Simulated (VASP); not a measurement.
# ZrTa (Fd-3m) in VASP: notebook

ZrTa is run at these levels: PBE; tasks: single point, relaxation of cell and atoms.

All numbers are computed with VASP 6.6.1; they aren't measurements. Logs are shortened: lines on timing, memory, paths and dates and some standing lists are left out, and cuts for length are marked.

**1. The cell of the first run**

The structure is cubic, space group Fd-3m (No. 227). Conventional cell: a = 6.843 Å, b = 6.843 Å, c = 6.843 Å, α = 90.00°, β = 90.00°, γ = 90.00°. Zr (site symmetry -43m) has 4 Zr at 2.96 Å and 10 Ta at 2.96 to 3.42 Å within 3.9 Å. Ta (site symmetry -43m) has 10 Zr at 2.96 to 3.42 Å and 4 Ta at 2.96 Å within 3.9 Å.

**2. Single point, PBE**

Input file INCAR:

```
SYSTEM = ZrTa
PREC = Accurate ; ENCUT = 520
EDIFF = 1E-7 ; ISMEAR = 0
SIGMA = 0.1 ; LREAL = .FALSE.
LASPH = .TRUE. ; NELM = 100
ALGO = Fast ; ISIF = 2
LWAVE = .FALSE. ; LCHARG = .FALSE.
GGA = PE ; NBANDS = 31
```

Input file KPOINTS:

```
regular mesh
0
G
  4 4 4
  0 0 0
```

Input file POSCAR:

```
ZrTa
1.0
    0.0000000000      3.4212865014      3.4212865014
    3.4212865014      0.0000000000      3.4212865014
    3.4212865014      3.4212865014      0.0000000000
Zr Ta
2 2
Direct
    0.5000000000      0.5000000000      0.5000000000
    0.7500000000      0.7500000000      0.7500000000
    0.0000000000      0.0000000000      0.0000000000
    0.2500000000      0.2500000000      0.2500000000
```

Potentials or basis: VASP PAW PBE potentials, release 64 (Zr_sv, Ta_pv).

Command:

```console
cat potpaw_PBE.64/Zr_sv/POTCAR potpaw_PBE.64/Ta_pv/POTCAR > POTCAR
mpirun -np 1 vasp_std > vasp.out
```

OUTCAR:

```text
SYSTEM = ZrTa
   PREC = Accurate
   ENCUT = 520
   EDIFF = 1E-7
   ISMEAR = 0
   LREAL = .FALSE.
   LASPH = .TRUE.
   NELM = 100
   ISIF = 2
   GGA = PE

 ion  position               nearest neighbor table
   1  0.500  0.500  0.500-   4 2.96   4 2.96   4 2.96   2 2.96   4 2.96   2 2.96   2 2.96   2 2.96
                             3 3.42   3 3.42   3 3.42   3 3.42   3 3.42   3 3.42
   2  0.750  0.750  0.750-   1 2.96   1 2.96   1 2.96   1 2.96   3 2.96   3 2.96   3 2.96   3 2.96
                             4 3.42   4 3.42   4 3.42   4 3.42   4 3.42   4 3.42
   3  0.000  0.000  0.000-   2 2.96   2 2.96   2 2.96   2 2.96   4 2.96   4 2.96   4 2.96   4 2.96
                             1 3.42   1 3.42   1 3.42   1 3.42   1 3.42   1 3.42
   4  0.250  0.250  0.250-   3 2.96   3 2.96   3 2.96   1 2.96   3 2.96   1 2.96   1 2.96   1 2.96
                             2 3.42   2 3.42   2 3.42   2 3.42   2 3.42   2 3.42

  LATTYP: Found a face centered cubic cell.
 ALAT       =     6.8425730028

  Lattice vectors:

 A1 = (   0.0000000000,   3.4212865014,   3.4212865014)
 A2 = (   3.4212865014,   0.0000000000,   3.4212865014)
 A3 = (   3.4212865014,   3.4212865014,   0.0000000000)

Analysis of symmetry for initial positions (statically):
=====================================================================
 Subroutine PRICEL returns:
 Original cell was already a primitive cell.

 Routine SETGRP: Setting up the symmetry group for a
 face centered cubic supercell.

 Subroutine GETGRP returns: Found 48 space group operations
 (whereof 24 operations were pure point group operations)
 out of a pool of 48 trial point group operations.

The static configuration has the point symmetry T_d .
 The point group associated with its full space group is O_h .

Analysis of symmetry for dynamics (positions and initial velocities):
=====================================================================
 Subroutine PRICEL returns:
 Original cell was already a primitive cell.

 Routine SETGRP: Setting up the symmetry group for a
 face centered cubic supercell.

 Subroutine GETGRP returns: Found 48 space group operations
 (whereof 24 operations were pure point group operations)
 out of a pool of 48 trial point group operations.

The dynamic configuration has the point symmetry T_d .
 The point group associated with its full space group is O_h .

 Subroutine INISYM returns: Found 48 space group operations
 (whereof 24 operations are pure point group operations),
 and found     1 'primitive' translations

----------------------------------------------------------------------------------------

                                     Primitive cell

  volume of cell :      80.0937

  direct lattice vectors                    reciprocal lattice vectors
     0.000000000  3.421286501  3.421286501    -0.146143855  0.146143855  0.146143855
     3.421286501  0.000000000  3.421286501     0.146143855 -0.146143855  0.146143855
     3.421286501  3.421286501  0.000000000     0.146143855  0.146143855 -0.146143855

  length of vectors
     4.838429771  4.838429771  4.838429771     0.253128583  0.253128583  0.253128583

  position of ions in fractional coordinates (direct lattice)
     0.500000000  0.500000000  0.500000000
     0.750000000  0.750000000  0.750000000
     0.000000000  0.000000000  0.000000000
     0.250000000  0.250000000  0.250000000

  ion indices of the primitive-cell ions
   primitive index   ion index
                 1           1
                 2           2
                 3           3
                 4           4

----------------------------------------------------------------------------------------

 KPOINTS: regular mesh

Automatic generation of k-mesh.
 Grid dimensions read from file:
 generate k-points for:    4    4    4

 Generating k-lattice:

  Cartesian coordinates                     Fractional coordinates (reciprocal lattice)
    -0.036535964  0.036535964  0.036535964     0.250000000  0.000000000  0.000000000
     0.036535964 -0.036535964  0.036535964     0.000000000  0.250000000  0.000000000
     0.036535964  0.036535964 -0.036535964     0.000000000  0.000000000  0.250000000

  Length of vectors
     0.063282146  0.063282146  0.063282146

  Shift w.r.t. Gamma in fractional coordinates (k-lattice)
     0.000000000  0.000000000  0.000000000

 Subroutine IBZKPT returns following result:
 ===========================================

 Found      8 irreducible k-points:

 Following reciprocal coordinates:
            Coordinates               Weight
  0.000000  0.000000  0.000000      1.000000
  0.250000  0.000000  0.000000      8.000000
  0.500000  0.000000  0.000000      4.000000
  0.250000  0.250000  0.000000      6.000000
  0.500000  0.250000  0.000000     24.000000
 -0.250000  0.250000  0.000000     12.000000
  0.500000  0.500000  0.000000      3.000000
 -0.250000  0.500000  0.250000      6.000000
   k-points           NKPTS =      8   k-points in BZ     NKDIM =      8   number of bands    NBANDS=     31
   number of dos      NEDOS =    301   number of ions     NIONS =      4
   total plane-waves  NPLWV =  46656
   dimension x,y,z NGX =    36 NGY =   36 NGZ =   36
   dimension x,y,z NGXF=    72 NGYF=   72 NGZF=   72
   ions per type =               2   2
   NGX,Y,Z   is equivalent  to a cutoff of  12.37, 12.37, 12.37 a.u.
   NGXF,Y,Z  is equivalent  to a cutoff of  24.74, 24.74, 24.74 a.u.
 SYSTEM =  ZrTa
   PREC   = accura    normal or accurate (medium, high low for compatibility)
   ISTART =      0    job   : 0-new  1-cont  2-samecut
   ICHARG =      2    charge: 1-file 2-atom 10-const
   ISPIN  =      1    spin polarized calculation?
   LNONCOLLINEAR =      F non collinear calculations
   LSORBIT =      F    spin-orbit coupling
   LASPH  =      T    aspherical Exc in radial PAW
   ENCUT  =  520.0 eV  38.22 Ry    6.18 a.u.   9.00  9.00  9.00*2*pi/ulx,y,z
   NELM   =    100;   NELMIN=  2; NELMDL= -5     # of ELM steps
   EDIFF  = 0.1E-06   stopping-criterion for ELM
   LREAL  =      F    real-space projection
   EDIFFG = 0.1E-05   stopping-criterion for IOM
   NSW    =      0    number of steps for IOM
   IBRION =     -1    ionic relax: 0-MD 1-quasi-New 2-CG
   NFREE  =      0    steps in history (QN), initial steepest desc. (CG)
   ISIF   =      2    stress and relaxation
   ISYM   =      2    0-nonsym 1-usesym 2-fastsym
   POTIM  = 0.5000    time-step for ionic-motion
   TEBEG  =    0.0;   TEEND  =   0.0 temperature during run
   PSTRESS=    0.0 pullay stress
   NELECT =      46.0000    total number of electrons
   NUPDOWN=      -1.0000    fix difference up-down
   EMIN   =  10.00;   EMAX   =-10.00  energy-range for DOS
   EFERMI =   0.00;   METHOD = LEGACY
   ISMEAR =     0;   SIGMA  =   0.10  broadening in eV -4-tet -1-fermi 0-gaus
   EFERMI_NEDOS =   21; number of points for ismear=-14 and -15
   IALGO  =     68    algorithm
   IMIX   =      4    mixing-type and parameters
     AMIX     =   0.40;   BMIX     =  1.00
     AMIX_MAG =   1.60;   BMIX_MAG =  1.00
  volume/ion in A,a.u.               =      20.02       135.12
  Fermi-wavevector in a.u.,A,eV,Ry     =   1.360801  2.571541 25.194993  1.851780
  Thomas-Fermi vector in A             =   2.487432
   LORBIT       =      0    0 simple, 1 ext, 2 COOP (PROOUT), +10 PAW based schemes
   GGA     = PE    functional components
   LHFCALC =     F    Hartree Fock is set to
   AEXX    =    0.0000 exact exchange contribution
   IVDW    =     0    specifies the selected vdW correction
   LEPSILON=     F    determine dielectric tensor
   LRPA    =     F    only Hartree local field effects (RPA)
 non-spin polarized calculation
 RMM-DIIS sequential band-by-band and
 Gauss-broadening in eV      SIGMA  =   0.10
  energy-cutoff  :      520.00
  volume of cell :       80.09
 maximum number of plane-waves:      2180
   NGX = 17   NGY = 17   NGZ = 17

 number of electron      46.0000001 magnetization

 Free energy of the ion-electron system (eV)
  ---------------------------------------------------
  ext. energy  EPLUGINS =         0.00000000
  ---------------------------------------------------
  free energy    TOTEN  =       -40.16838032 eV

  energy without entropy =      -40.14146956  energy(sigma->0) =      -40.15492494

 E-fermi :   7.5666     XC(G=0): -11.9268

 val. band max:        7.5341430827   @ k =  -0.2500   0.5000   0.2500
 cond. band min:       7.6510161990   @ k =   0.5000   0.2500   0.0000
 fundamental gap:      0.1168731163
 Fermi energy:         7.5665616620

 k-point     1 :       0.0000    0.0000    0.0000
  band No.  band energies     occupation
      1     -40.5380      2.00000
      2     -40.3054      2.00000
      3     -26.3391      2.00000
      4     -26.3391      2.00000
      5     -26.3391      2.00000
      6     -26.0520      2.00000
[... 23 lines left out ...]
     30      12.4192      0.00000
     31      12.5205      0.00000

 k-point     2 :       0.2500    0.0000    0.0000
  band No.  band energies     occupation
      1     -40.5144      2.00000
      2     -40.3303      2.00000
      3     -26.3576      2.00000
      4     -26.3576      2.00000
      5     -26.3375      2.00000
      6     -26.0520      2.00000
[... 23 lines left out ...]
     30      12.1072      0.00000
     31      12.1344      0.00000

 k-point     3 :       0.5000    0.0000    0.0000
  band No.  band energies     occupation
      1     -40.4815      2.00000
      2     -40.3645      2.00000
      3     -26.3741      2.00000
      4     -26.3741      2.00000
      5     -26.3291      2.00000
      6     -26.0591      2.00000
[... 23 lines left out ...]
     30      11.7258      0.00000
     31      11.7958      0.00000

 k-point     4 :       0.2500    0.2500    0.0000
  band No.  band energies     occupation
      1     -40.5049      2.00000
      2     -40.3402      2.00000
      3     -26.3787      2.00000
      4     -26.3787      2.00000
      5     -26.2981      2.00000
      6     -26.0889      2.00000
[... 23 lines left out ...]
     30      11.6328      0.00000
     31      11.8620      0.00000

 k-point     5 :       0.5000    0.2500    0.0000
  band No.  band energies     occupation
      1     -40.4645      2.00000
      2     -40.3819      2.00000
      3     -26.3990      2.00000
      4     -26.3940      2.00000
      5     -26.2690      2.00000
      6     -26.1276      2.00000
[... 23 lines left out ...]
     30      11.3244      0.00000
     31      11.4188      0.00000

 k-point     6 :      -0.2500    0.2500    0.0000
  band No.  band energies     occupation
      1     -40.4813      2.00000
      2     -40.3646      2.00000
      3     -26.3936      2.00000
      4     -26.3746      2.00000
      5     -26.2992      2.00000
      6     -26.1000      2.00000
[... 23 lines left out ...]
     30      10.9539      0.00000
     31      11.1080      0.00000

 k-point     7 :       0.5000    0.5000    0.0000
  band No.  band energies     occupation
      1     -40.4234      2.00000
      2     -40.4234      2.00000
      3     -26.4123      2.00000
      4     -26.4123      2.00000
      5     -26.1931      2.00000
      6     -26.1931      2.00000
[... 23 lines left out ...]
     30      10.6771      0.00000
     31      11.4470      0.00000

 k-point     8 :      -0.2500    0.5000    0.2500
  band No.  band energies     occupation
      1     -40.4234      2.00000
      2     -40.4234      2.00000
      3     -26.4050      2.00000
      4     -26.4050      2.00000
      5     -26.2020      2.00000
      6     -26.2020      2.00000
[... 23 lines left out ...]
     30      10.4245      0.00000
     31      12.6233      0.00000

------------------------ aborting loop because EDIFF is reached ----------------------------------------

  FORCE on cell =-STRESS in cart. coord.  units (eV):
  Direction    XX          YY          ZZ          XY          YZ          ZX
  --------------------------------------------------------------------------------------
  -------------------------------------------------------------------------------------
  Total        0.0394107      0.0394107      0.0394107      0.0000000      0.0000000     -0.0000000
  in kB        0.7883624      0.7883624      0.7883624      0.0000000      0.0000000     -0.0000000
  external PRESSURE =       0.7883624 kB  Pullay stress =       0.0000000 kB

 VOLUME and BASIS-vectors are now :
 -----------------------------------------------------------------------------
  energy-cutoff  :      520.00
  volume of cell :       80.09
      direct lattice vectors                 reciprocal lattice vectors
     0.000000000  3.421286501  3.421286501    -0.146143855  0.146143855  0.146143855
     3.421286501  0.000000000  3.421286501     0.146143855 -0.146143855  0.146143855
     3.421286501  3.421286501  0.000000000     0.146143855  0.146143855 -0.146143855

 POSITION                                       TOTAL-FORCE (eV/Angst)
 -----------------------------------------------------------------------------------
      3.42129      3.42129      3.42129        -0.000000      0.000000      0.000000
      5.13193      5.13193      5.13193        -0.000000     -0.000000     -0.000000
      0.00000      0.00000      0.00000         0.000000      0.000000      0.000000
      1.71064      1.71064      1.71064         0.000000      0.000000     -0.000000
 -----------------------------------------------------------------------------------
    total drift:                                0.000000      0.000000      0.000000

  FREE ENERGIE OF THE ION-ELECTRON SYSTEM (eV)
  ---------------------------------------------------
  free  energy   TOTEN  =       -40.1683803208 eV

  energy  without entropy=      -40.1414695618  energy(sigma->0) =      -40.15492494
```

Run time: 32 s. Hardware: 1 thread of Intel Xeon 6975P-C (Granite Rapids), shared host; peak memory 0.2 GiB.

What came out:

* Free energy: -40.1684 eV
* Pressure: 0.1 GPa
* Band gap on the k mesh: zero (bands 23 and 24 overlap by 1.90 eV)

Caveat: the k points lie up to 0.40 Å⁻¹ apart, too coarse for converged energies and pressures of a metal; spin-orbit coupling is left out, which moves the levels of the heavy elements.

**3. Single point, PBE**

This run uses another cell than the first one, of 17.70 Å³/atom.

Input file INCAR:

```
SYSTEM = ZrTa
ALGO = Normal
EDIFF = 1E-6
ENCUT = 520
GGA = PE
ISIF = 2
ISMEAR = 0
LASPH = .True.
LCHARG = .False.
LREAL = .False.
LWAVE = .False.
NBANDS = 31
NELM = 80
PREC = Accurate
SIGMA = 0.1
```

Input file KPOINTS:

```
k-points
0
Gamma
  6 6 6
  0 0 0
```

Input file POSCAR:

```
ZrTa
1.0
    0.0000000000      3.2832101824      3.2832101824
    3.2832101824      0.0000000000      3.2832101824
    3.2832101824      3.2832101824      0.0000000000
Zr Ta
2 2
Direct
    0.5000000000      0.5000000000      0.5000000000
    0.7500000000      0.7500000000      0.7500000000
    0.0000000000      0.0000000000      0.0000000000
    0.2500000000      0.2500000000      0.2500000000
```

Potentials or basis: VASP PAW PBE potentials, release 64 (Zr_sv, Ta_pv).

Command:

```console
cat potpaw_PBE.64/Zr_sv/POTCAR potpaw_PBE.64/Ta_pv/POTCAR > POTCAR
mpirun -np 1 vasp_std > vasp.out
```

It took 18 s on 1 thread of Intel Xeon 6975P-C (Granite Rapids), shared host; peak memory 0.21 GiB.

Results (log left out):

```yaml
Free_energy: -39.5194 eV
Pressure: 22.4 GPa
Band_gap_on_the_k_mesh: zero (bands 23 and 24 overlap by 2.24 eV)
```

Levels at points of the mesh, in eV from the Fermi level:
```tsv
k point	band 21	band 22	band 23	band 24	band 25	band 26
(0.00, 0.00, 0.00)	-0.88	-0.88	-0.88	0.97	0.97	0.97
(0.50, 0.00, 0.00)	-1.50	-1.01	-1.01	-0.85	-0.74	-0.74
(0.50, 0.50, 0.00)	-1.02	-1.02	1.39	1.39	1.49	1.49
```

Caveat: the cell stands under pressure; spin-orbit coupling is left out, which moves the levels of the heavy elements.

(Part 1 of 2 ends here.)

The gap in the log of VASP goes by the Fermi energy; the results here count the filled bands.